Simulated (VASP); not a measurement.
# Pb (Fm-3m) in VASP: a series of runs, part 2 of 2

VASP 6.6.1. The steps go on from the part before.

**7. Single point, PBEsol**

This run uses another cell than the first one, of 30.03 Å³/atom.

File INCAR:

```
SYSTEM = Pb
ALGO = Normal ; EDIFF = 1E-6
ENCUT = 500 ; GGA = PS
GGA_COMPAT = .FALSE. ; ISIF = 2
ISMEAR = 0 ; LASPH = .TRUE.
LCHARG = .TRUE. ; LELF = .TRUE.
LREAL = .FALSE. ; LVHAR = .TRUE.
LWAVE = .FALSE. ; NBANDS = 13
NELM = 120 ; PREC = Accurate
SIGMA = 0.1
```

File KPOINTS:

```
k-points
0
G
  22 22 22
  0 0 0
```

File POSCAR:

```
Pb
1.0
    0.0000000000      2.4669484080      2.4669484080
    2.4669484080      0.0000000000      2.4669484080
    2.4669484080      2.4669484080      0.0000000000
Pb
1
Direct
    0.0000000000      0.0000000000      0.0000000000
```

Potentials or basis: VASP PAW PBE potentials, release 64 (Pb_d).

Run with:

```console
cat potpaw_PBE.64/Pb_d/POTCAR > POTCAR
mpirun -np 1 vasp_std > vasp.out
```

OUTCAR:

```text
SYSTEM = Pb
   EDIFF = 1E-6
   ENCUT = 500
   GGA = PS
   ISIF = 2
   ISMEAR = 0
   LASPH = .TRUE.
   LREAL = .FALSE.
   NELM = 120
   PREC = Accurate

 ion  position               nearest neighbor table
   1  0.000  0.000  0.000-

  LATTYP: Found a face centered cubic cell.
 ALAT       =     4.9338968160

  Lattice vectors:

 A1 = (   0.0000000000,   2.4669484080,   2.4669484080)
 A2 = (   2.4669484080,   0.0000000000,   2.4669484080)
 A3 = (   2.4669484080,   2.4669484080,   0.0000000000)

Analysis of symmetry for initial positions (statically):
=====================================================================
 Subroutine PRICEL returns:
 Original cell was already a primitive cell.

 Routine SETGRP: Setting up the symmetry group for a
 face centered cubic supercell.

 Subroutine GETGRP returns: Found 48 space group operations
 (whereof 48 operations were pure point group operations)
 out of a pool of 48 trial point group operations.

The static configuration has the point symmetry O_h .

Analysis of symmetry for dynamics (positions and initial velocities):
=====================================================================
 Subroutine PRICEL returns:
 Original cell was already a primitive cell.

 Routine SETGRP: Setting up the symmetry group for a
 face centered cubic supercell.

 Subroutine GETGRP returns: Found 48 space group operations
 (whereof 48 operations were pure point group operations)
 out of a pool of 48 trial point group operations.

The dynamic configuration has the point symmetry O_h .

 Subroutine INISYM returns: Found 48 space group operations
 (whereof 48 operations are pure point group operations),
 and found     1 'primitive' translations

[... 111 lines left out ...]
     AMIX     =   0.40;   BMIX     =  1.00
     AMIX_MAG =   1.60;   BMIX_MAG =  1.00
  volume/ion in A,a.u.               =      30.03       202.63
  Fermi-wavevector in a.u.,A,eV,Ry     =   1.269446  2.398904 21.925683  1.611492
  Thomas-Fermi vector in A             =   2.402486
   LORBIT       =      0    0 simple, 1 ext, 2 COOP (PROOUT), +10 PAW based schemes
   GGA     = PS    functional components
   LHFCALC =     F    Hartree Fock is set to
   AEXX    =    0.0000 exact exchange contribution
   IVDW    =     0    specifies the selected vdW correction
   LEPSILON=     F    determine dielectric tensor
   LRPA    =     F    only Hartree local field effects (RPA)
 non-spin polarized calculation
 Gauss-broadening in eV      SIGMA  =   0.10
  energy-cutoff  :      500.00
  volume of cell :       30.03
 maximum number of plane-waves:       778
 NGX is ok and might be reduce to    28

 number of electron      13.9999999 magnetization

 Free energy of the ion-electron system (eV)
  ---------------------------------------------------
  ext. energy  EPLUGINS =         0.00000000
  ---------------------------------------------------
  free energy    TOTEN  =        -4.00057193 eV

  energy without entropy =       -3.99802903  energy(sigma->0) =       -3.99930048

 E-fermi :   7.2393     XC(G=0): -10.3882

 val. band max:        7.2280647300   @ k =  -0.3182   0.2727   0.0455
 cond. band min:       7.2763129313   @ k =  -0.2727   0.2727   0.0455
 fundamental gap:      0.0482482013
 Fermi energy:         7.2393276882

 k-point     1 :       0.0000    0.0000    0.0000
  band No.  band energies     occupation
      1      -9.7834      2.00000
      2      -9.7834      2.00000
      3      -9.7834      2.00000
      4      -9.6372      2.00000
      5      -9.6372      2.00000
      6      -4.6245      2.00000
      7      14.6998      0.00000
      8      14.6998      0.00000
      9      14.6998      0.00000
     10      16.9807      0.00000
     11      18.6520      0.00000
     12      19.7622      0.00000
     13      19.7622      0.00000
[... 354 lines left out ...]
  band No.  band energies     occupation
      1      -9.8118      2.00000
      2      -9.7721      2.00000
      3      -9.7668      2.00000
      4      -9.5033      2.00000
      5      -9.5020      2.00000
      6      -0.9963      2.00000
      7       3.1091      2.00000
      8      12.3744      0.00000
      9      12.8218      0.00000
     10      16.2237      0.00000
     11      17.0705      0.00000
     12      18.5653      0.00000
     13      19.0085      0.00000

 [... further k-points ...]
[... 5 lines left out ...]
  --------------------------------------------------------------------------------------
  -------------------------------------------------------------------------------------
  Total       -0.0150408     -0.0150408     -0.0150408     -0.0000000      0.0000000     -0.0000000
  in kB       -0.8025495     -0.8025495     -0.8025495     -0.0000000      0.0000000     -0.0000000
  external PRESSURE =      -0.8025495 kB  Pullay stress =       0.0000000 kB

 VOLUME and BASIS-vectors are now :
 -----------------------------------------------------------------------------
  energy-cutoff  :      500.00
  volume of cell :       30.03
      direct lattice vectors                 reciprocal lattice vectors
     0.000000000  2.466948408  2.466948408    -0.202679553  0.202679553  0.202679553
     2.466948408  0.000000000  2.466948408     0.202679553 -0.202679553  0.202679553
     2.466948408  2.466948408  0.000000000     0.202679553  0.202679553 -0.202679553

 POSITION                                       TOTAL-FORCE (eV/Angst)
 -----------------------------------------------------------------------------------
      0.00000      0.00000      0.00000         0.000000     -0.000000      0.000000
 -----------------------------------------------------------------------------------
    total drift:                               -0.000000     -0.000000     -0.000000

  FREE ENERGIE OF THE ION-ELECTRON SYSTEM (eV)
  ---------------------------------------------------
  free  energy   TOTEN  =        -4.0005719278 eV

  energy  without entropy=       -3.9980290283  energy(sigma->0) =       -3.99930048
```

OSZICAR:

```text
N       E                     dE             d eps       ncg     rms          rms(c)
DAV:   1     0.105382387949E+03    0.10538E+03   -0.69948E+03  8653   0.123E+03
DAV:   2     0.102293183794E+01   -0.10436E+03   -0.10122E+03  8993   0.307E+02
DAV:   3    -0.390069171185E+01   -0.49236E+01   -0.49029E+01 10539   0.723E+01
DAV:   4    -0.401269952006E+01   -0.11201E+00   -0.11197E+00 10480   0.117E+01
DAV:   5    -0.401796853054E+01   -0.52690E-02   -0.52688E-02 11853   0.236E+00    0.588E-01
DAV:   6    -0.400417202967E+01    0.13797E-01   -0.17995E-02 11031   0.240E+00    0.277E-01
DAV:   7    -0.400078816455E+01    0.33839E-02   -0.72213E-03 11146   0.140E+00    0.910E-02
DAV:   8    -0.400057411196E+01    0.21405E-03   -0.41764E-04 13168   0.343E-01    0.979E-03
DAV:   9    -0.400057208953E+01    0.20224E-05   -0.77137E-06 11130   0.514E-02    0.442E-03
DAV:  10    -0.400057192776E+01    0.16177E-06   -0.52251E-07  7199   0.972E-03
   1 F= -.40005719E+01 E0= -.39993005E+01  d E =-.254290E-02
```

Run time: 3 min. Hardware: 1 thread of Intel Xeon 8259CL, shared host; peak memory 0.24 GiB.

What came out:

| Property | Result |
| --- | --- |
| Free energy | -4.0006 eV |
| Pressure | -0.1 GPa |
| Band gap on the k mesh | zero (bands 7 and 8 overlap by 9.19 eV) |

Levels at points of the mesh, in eV from the Fermi level:
```csv
k point,band 5,band 6,band 7,band 8,band 9,band 10
"(0.00, 0.00, 0.00)",-16.88,-11.86,7.46,7.46,7.46,9.74
"(0.50, 0.00, 0.00)",-16.74,-8.17,-4.30,5.60,5.60,9.21
"(0.50, 0.50, 0.00)",-16.70,-6.74,-3.35,2.02,2.02,5.36
```

Caveat: the PAW data sets were made with another functional, which shifts forces and pressure a little; spin-orbit coupling is left out, which moves the levels of the heavy elements.

**8. Overview**

| cell | gap on the mesh (eV) | pressure (GPa) |
| --- | --- | --- |
| a = 3.353 Å, angles 60.0°, 1 atom | none | 7.4 |
| a = 3.425 Å, angles 60.0°, 1 atom | none | 2.9 |
| a = 3.489 Å, angles 60.0°, 1 atom | none | -0.1 |

Alike in all rows: task single point; level PBEsol; potentials or basis VASP PAW PBE potentials, release 64 (Pb_d); no spin polarisation; k mesh 22 × 22 × 22; cutoff (eV) 500; smearing gaussian 0.1 eV.

Caveats: the PAW data sets were made with another functional, which shifts forces and pressure a little; spin-orbit coupling is left out, which moves the levels of the heavy elements; the cell stands under pressure (at least some runs).

Total energies depend on the potentials used, so only differences within one code and one set of settings carry meaning.

The gap in the log of VASP goes by the Fermi energy; the results here count the filled bands.